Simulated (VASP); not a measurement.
A run of VASP 6.6.1:

INCAR

```
SYSTEM = InPd
  PREC = Accurate
  ENCUT = 500
  EDIFF = 1E-6
  ISMEAR = 0
  SIGMA = 0.1
  LREAL = .False.
  LASPH = .True.
  NELM = 120
  ALGO = Normal
  ISIF = 2
  LWAVE = .False.
  LCHARG = .False.
  GGA = CA
  NBANDS = 18
  GGA_COMPAT = .False.
```

File KPOINTS:

```
regular mesh
0
Gamma
  9 9 18
  0 0 0
```

POSCAR

```
InPd
1.0
    4.5452545714      0.0000000000      0.0000000000
   -2.2726272857      3.9363059255      0.0000000000
    2.2726272857      1.3121019752      1.8555924085
In Pd
1 1
Direct
    0.0000000000      0.0000000000      0.0000000000
    0.0000000000      0.5000000000      0.5000000000
```

Potentials or basis: VASP PAW LDA potentials, release 64 (In_d, Pd).

Run with:

```sh
$ cat potpaw_LDA.64/In_d/POTCAR potpaw_LDA.64/Pd/POTCAR > POTCAR
$ mpirun -np 1 vasp_std > vasp.out
```

Hardware: 1 thread of Intel Xeon 8481C, on a shared host.

**Question.** Estimate the wall time of this run.

**Answer.** Wall time 28 s on 1 thread of Intel Xeon 8481C, on a shared host, peak memory 0.19 GiB. Counts: scf iterations 12, k points 70.
